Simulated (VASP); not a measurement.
# WS2 (P6_3/mmc) in VASP: notebook, part 3 of 3

VASP 6.6.1. The steps go on from the part before.

## Step 6: Relaxation of cell and atoms, PBE, target pressure 15 GPa, at which the enthalpy is minimised

This run uses another cell than the first one, of 15.32 Å³/atom.

INCAR reads:

```
SYSTEM = WS2
PREC = Accurate
ENCUT = 600
EDIFF = 1E-7
ISMEAR = 0
SIGMA = 0.02
LREAL = .False.
LASPH = .True.
NELM = 80
ALGO = Normal
ISIF = 3
LWAVE = .False.
LCHARG = .False.
GGA = PE
IBRION = 2
NSW = 70
EDIFFG = -0.008
PSTRESS = 150.0
```

KPOINTS reads:

```
Automatic mesh
0
Gamma
  12 12 4
  0 0 0
```

POSCAR reads:

```
WS2
1.0
    3.0435003529      0.0000000000      0.0000000000
   -1.5217501765      2.6357486221      0.0000000000
    0.0000000000      0.0000000000     11.4565928016
W S
2 4
Direct
    0.3333333333      0.6666666667      0.2500000000
    0.6666666667      0.3333333333      0.7500000000
    0.3333333333      0.6666666667      0.6158942885
    0.6666666667      0.3333333333      0.1158942885
    0.3333333333      0.6666666667      0.8841057115
    0.6666666667      0.3333333333      0.3841057115
```

Potentials or basis: VASP PAW PBE potentials, release 64 (W_sv, S).

Command:

```sh
$ cat potpaw_PBE.64/W_sv/POTCAR potpaw_PBE.64/S/POTCAR > POTCAR
$ mpirun -np 1 vasp_std > vasp.out
```

OUTCAR:

```text
SYSTEM = WS2
   PREC = Accurate
   ENCUT = 600
   EDIFF = 1E-7
   ISMEAR = 0
   LREAL = .False.
   LASPH = .True.
   NELM = 80
   ISIF = 3
   GGA = PE
   IBRION = 2
   NSW = 70
   EDIFFG = -0.008
   PSTRESS = 150.0

 ion  position               nearest neighbor table
   1  0.333  0.667  0.250-   4 2.33   6 2.33   4 2.33   6 2.33   4 2.33   6 2.33
   2  0.667  0.333  0.750-   3 2.33   5 2.33   3 2.33   5 2.33   3 2.33   5 2.33
   3  0.333  0.667  0.616-   2 2.33   2 2.33   2 2.33
   4  0.667  0.333  0.116-   1 2.33   1 2.33   1 2.33
   5  0.333  0.667  0.884-   2 2.33   2 2.33   2 2.33
   6  0.667  0.333  0.384-   1 2.33   1 2.33   1 2.33

  LATTYP: Found a hexagonal cell.
 ALAT       =     3.0435003529
 C/A-ratio  =     3.7642817392

  Lattice vectors:

 A1 = (   3.0435003529,   0.0000000000,   0.0000000000)
 A2 = (  -1.5217501765,   2.6357486221,   0.0000000000)
 A3 = (   0.0000000000,   0.0000000000,  11.4565928016)

Analysis of symmetry for initial positions (statically):
=====================================================================
 Subroutine PRICEL returns:
 Original cell was already a primitive cell.

 Routine SETGRP: Setting up the symmetry group for a
 hexagonal supercell.

 Subroutine GETGRP returns: Found 24 space group operations
 (whereof 12 operations were pure point group operations)
 out of a pool of 24 trial point group operations.

The static configuration has the point symmetry D_3d.
 The point group associated with its full space group is D_6h.

Analysis of symmetry for dynamics (positions and initial velocities):
=====================================================================
 Subroutine PRICEL returns:
 Original cell was already a primitive cell.

 Routine SETGRP: Setting up the symmetry group for a
 hexagonal supercell.

 Subroutine GETGRP returns: Found 24 space group operations
 (whereof 12 operations were pure point group operations)
 out of a pool of 24 trial point group operations.

The dynamic configuration has the point symmetry D_3d.
 The point group associated with its full space group is D_6h.

 Subroutine INISYM returns: Found 24 space group operations
 (whereof 12 operations are pure point group operations),
 and found     1 'primitive' translations

----------------------------------------------------------------------------------------

                                     Primitive cell

  volume of cell :      91.9037

  direct lattice vectors                    reciprocal lattice vectors
     3.043500353  0.000000000  0.000000000     0.328569044  0.189699426  0.000000000
    -1.521750177  2.635748622  0.000000000     0.000000000  0.379398851  0.000000000
     0.000000000  0.000000000 11.456592802     0.000000000  0.000000000  0.087285986

  length of vectors
     3.043500353  3.043500353 11.456592802     0.379398851  0.379398851  0.087285986

  position of ions in fractional coordinates (direct lattice)
     0.333333333  0.666666667  0.250000000
     0.666666667  0.333333333  0.750000000
     0.333333333  0.666666667  0.615894289
     0.666666667  0.333333333  0.115894289
     0.333333333  0.666666667  0.884105711
     0.666666667  0.333333333  0.384105711

  ion indices of the primitive-cell ions
   primitive index   ion index
[... 66 lines left out ...]
   NGX,Y,Z   is equivalent  to a cutoff of  13.11, 13.11, 13.93 a.u.
   NGXF,Y,Z  is equivalent  to a cutoff of  26.22, 26.22, 27.86 a.u.
 SYSTEM =  WS2
   PREC   = accura    normal or accurate (medium, high low for compatibility)
   ISTART =      0    job   : 0-new  1-cont  2-samecut
   ICHARG =      2    charge: 1-file 2-atom 10-const
   ISPIN  =      1    spin polarized calculation?
   LNONCOLLINEAR =      F non collinear calculations
   LSORBIT =      F    spin-orbit coupling
   LASPH  =      T    aspherical Exc in radial PAW
   ENCUT  =  600.0 eV  44.10 Ry    6.64 a.u.   6.08  6.08 22.88*2*pi/ulx,y,z
   NELM   =     80;   NELMIN=  2; NELMDL= -5     # of ELM steps
   EDIFF  = 0.1E-06   stopping-criterion for ELM
   LREAL  =      F    real-space projection
   EDIFFG = -.8E-02   stopping-criterion for IOM
   NSW    =     70    number of steps for IOM
   IBRION =      2    ionic relax: 0-MD 1-quasi-New 2-CG
   NFREE  =      1    steps in history (QN), initial steepest desc. (CG)
   ISIF   =      3    stress and relaxation
   ISYM   =      2    0-nonsym 1-usesym 2-fastsym
   POTIM  = 0.5000    time-step for ionic-motion
   TEBEG  =    0.0;   TEEND  =   0.0 temperature during run
   PSTRESS=  150.0 pullay stress
   NELECT =      52.0000    total number of electrons
   NUPDOWN=      -1.0000    fix difference up-down
   EMIN   =  10.00;   EMAX   =-10.00  energy-range for DOS
   EFERMI =   0.00;   METHOD = LEGACY
   ISMEAR =     0;   SIGMA  =   0.02  broadening in eV -4-tet -1-fermi 0-gaus
   EFERMI_NEDOS =   21; number of points for ismear=-14 and -15
   IALGO  =     38    algorithm
   IMIX   =      4    mixing-type and parameters
     AMIX     =   0.40;   BMIX     =  1.00
     AMIX_MAG =   1.60;   BMIX_MAG =  1.00
  volume/ion in A,a.u.               =      15.32       103.37
  Fermi-wavevector in a.u.,A,eV,Ry     =   1.354041  2.558766 24.945273  1.833426
  Thomas-Fermi vector in A             =   2.481245
   LORBIT       =      0    0 simple, 1 ext, 2 COOP (PROOUT), +10 PAW based schemes
   GGA     = PE    functional components
   LHFCALC =     F    Hartree Fock is set to
   AEXX    =    0.0000 exact exchange contribution
   IVDW    =     0    specifies the selected vdW correction
   LEPSILON=     F    determine dielectric tensor
   LRPA    =     F    only Hartree local field effects (RPA)
 conjugate gradient relaxation of ions
 non-spin polarized calculation
 Gauss-broadening in eV      SIGMA  =   0.02
  energy-cutoff  :      600.00
  volume of cell :       91.90
 maximum number of plane-waves:      3114
   NGX = 13   NGY = 13   NGZ = 45

--------------------------------------- Ionic step        1  -------------------------------------------

 number of electron      52.0000004 magnetization

 Free energy of the ion-electron system (eV)
  ---------------------------------------------------
  ext. energy  EPLUGINS =         0.00000000
  ---------------------------------------------------
  free energy    TOTEN  =       -46.19645656 eV

  energy without entropy =      -46.19645656  energy(sigma->0) =      -46.19645656

------------------------ aborting loop because EDIFF is reached ----------------------------------------

  FORCE on cell =-STRESS in cart. coord.  units (eV):
  Direction    XX          YY          ZZ          XY          YZ          ZX
  --------------------------------------------------------------------------------------
  -------------------------------------------------------------------------------------
  Total       15.0086435     15.0086435     16.1878902     -0.0000000     -0.0000000      0.0000000
  in kB      261.6490750    261.6490750    282.2071483     -0.0000000     -0.0000000      0.0000000
  external PRESSURE =     118.5017661 kB  Pullay stress =     150.0000000 kB
[... 109 lines left out ...]
  energy  without entropy=      -46.7525831417  energy(sigma->0) =      -46.75258314

  enthalpy is  TOTEN    =       -37.7859309866 eV   P V=        8.9666521551

[... ionic steps 4 to 9 ...]

--------------------------------------- Ionic step       10  -------------------------------------------

 number of electron      52.0000003 magnetization

------------------------ aborting loop because EDIFF is reached ----------------------------------------
[... 79 lines left out ...]
--------------------------------------- Ionic step       12  -------------------------------------------

 number of electron      52.0000004 magnetization

 Free energy of the ion-electron system (eV)
  ---------------------------------------------------
  ext. energy  EPLUGINS =         0.00000000
  ---------------------------------------------------
  free energy    TOTEN  =       -46.57910165 eV

  energy without entropy =      -46.57910165  energy(sigma->0) =      -46.57910165

 E-fermi :   9.7594     XC(G=0): -11.7768

 val. band max:        9.4624214244   @ k =   0.0000   0.0000   0.0000
 cond. band min:       9.9279579230   @ k =   0.1667   0.1667   0.0000
 fundamental gap:      0.4655364986
 Fermi energy:         9.7594216355

 k-point     1 :       0.0000    0.0000    0.0000
  band No.  band energies     occupation
      1     -65.3071      2.00000
      2     -65.3071      2.00000
      3     -29.6315      2.00000
      4     -29.6313      2.00000
      5     -29.3727      2.00000
      6     -29.3727      2.00000
[... 805 lines left out ...]
     30      11.6217      0.00000
     31      12.3391      0.00000

 [... further k-points ...]

------------------------ aborting loop because EDIFF is reached ----------------------------------------

  FORCE on cell =-STRESS in cart. coord.  units (eV):
  Direction    XX          YY          ZZ          XY          YZ          ZX
  --------------------------------------------------------------------------------------
  -------------------------------------------------------------------------------------
  Total        8.7618544      8.7618544      8.7626272     -0.0000000      0.0000000      0.0000000
  in kB      150.0268027    150.0268027    150.0400350     -0.0000000      0.0000000      0.0000000
  external PRESSURE =       0.0312134 kB  Pullay stress =     150.0000000 kB
[... 25 lines left out ...]
  energy  without entropy=      -46.5791016521  energy(sigma->0) =      -46.57910165

  enthalpy is  TOTEN    =       -37.8188125979 eV   P V=        8.7602890542

 reached required accuracy - stopping structural energy minimisation
```

Run time: 19 min. Hardware: 1 thread of Intel Xeon Platinum 8488C (Sapphire Rapids), shared host; peak memory 0.35 GiB.

What came out:

```
Free energy                                                : -46.5791 eV
Relaxed volume                                             : 15.60 Å³/atom
Relaxed cell                                               : a = 3.083 Å, b = 3.083 Å, c = 11.369 Å, α = 90.00°, β = 90.00°, γ = 120.00°
Space group after relaxing (to 0.1 Å)                      : P6_3/mmc (No. 194)
Energy change on relaxing (the run minimises the enthalpy) : -63.8 meV/atom
Ionic steps                                                : 12
Pressure after relaxing                                    : 15.0 GPa
Band gap on the k mesh                                     : 0.47 eV (least direct gap 1.83 eV)
```

The path:
```
step  energy change (eV)  largest force (eV/Å)  pressure (GPa)  volume (Å³)
   1              0.0000                1.5676           26.85        91.90
   2             -0.1965                2.5871          -11.55       107.81
   3             -0.5561                0.1480           13.50        95.77
   4             -0.5332                0.2275           14.26        95.52
   5             -0.5263                0.2506           14.48        95.45
   6             -0.4895                0.2108           14.70        94.88
   7             -0.3761                0.1034           15.43        93.52
   8             -0.3942                0.1206           15.32        93.71
   9             -0.4175                0.2296           13.21        94.00
  10             -0.4043                0.0030           14.61        93.81
  11             -0.3608                0.0036           15.39        93.34
  12             -0.3826                0.0002           15.00        93.57
```

Final structure:
```
W S
1.0
     3.08275    0.00000    0.00000
    -1.54138    2.66974    0.00000
     0.00000    0.00000   11.36918
W S
2 4
Cartesian
  0.0000 1.7798 2.8423
  1.5414 0.8899 8.5269
  0.0000 1.7798 6.9452
  1.5414 0.8899 1.2606
  0.0000 1.7798 10.1086
  1.5414 0.8899 4.4240
```

Caveat: the cell is relaxed towards a set pressure, so the run minimises the enthalpy, not the energy; spin-orbit coupling is left out, which moves the levels of the heavy elements.

## Step 7: The runs side by side

| task | cell | k mesh | cutoff (eV) | gap on the mesh (eV) | pressure (GPa) | largest force (eV/Å) |
| --- | --- | --- | --- | --- | --- | --- |
| single point | a = 3.188, b = 3.188, c = 15.169 Å, angles 90.0, 90.0, 120.0°, 6 atoms, atomic positions A | 12 × 12 × 2 | 520 | 1.67 | 0.0 | 0.01 |
| single point | a = 3.188, b = 3.188, c = 15.466 Å, angles 90.0, 90.0, 120.0°, 6 atoms, atomic positions B | 12 × 12 × 2 | 520 | 1.70 | 0.0 | 0.01 |
| single point | a = 3.188, b = 3.188, c = 15.764 Å, angles 90.0, 90.0, 120.0°, 6 atoms, atomic positions C | 12 × 12 × 2 | 520 | 1.72 | 0.0 | 0.01 |
| relaxation of cell and atoms | relaxed to 30 GPa from a = 3.002, b = 3.002, c = 11.068 Å, angles 90.0, 90.0, 120.0°, 6 atoms, atomic positions D | 12 × 12 × 4 | 600 | 0.06 | 30.0 | - |
| relaxation of cell and atoms | relaxed to 15 GPa from a = 3.044, b = 3.044, c = 11.457 Å, angles 90.0, 90.0, 120.0°, 6 atoms, atomic positions E | 12 × 12 × 4 | 600 | 0.47 | 15.0 | - |

Alike in all rows: level PBE; potentials or basis VASP PAW PBE potentials, release 64 (W_sv, S); no spin polarisation; smearing gaussian 0.02 eV.

Caveats: spin-orbit coupling is left out, which moves the levels of the heavy elements; this functional lacks dispersion, which binds the layers, so the pressure and a relaxed spacing across them are unreliable (at least some runs); the cell is relaxed towards a set pressure, so the run minimises the enthalpy, not the energy (at least some runs).

Total energies depend on the potentials used, so only differences within one code and one set of settings carry meaning.
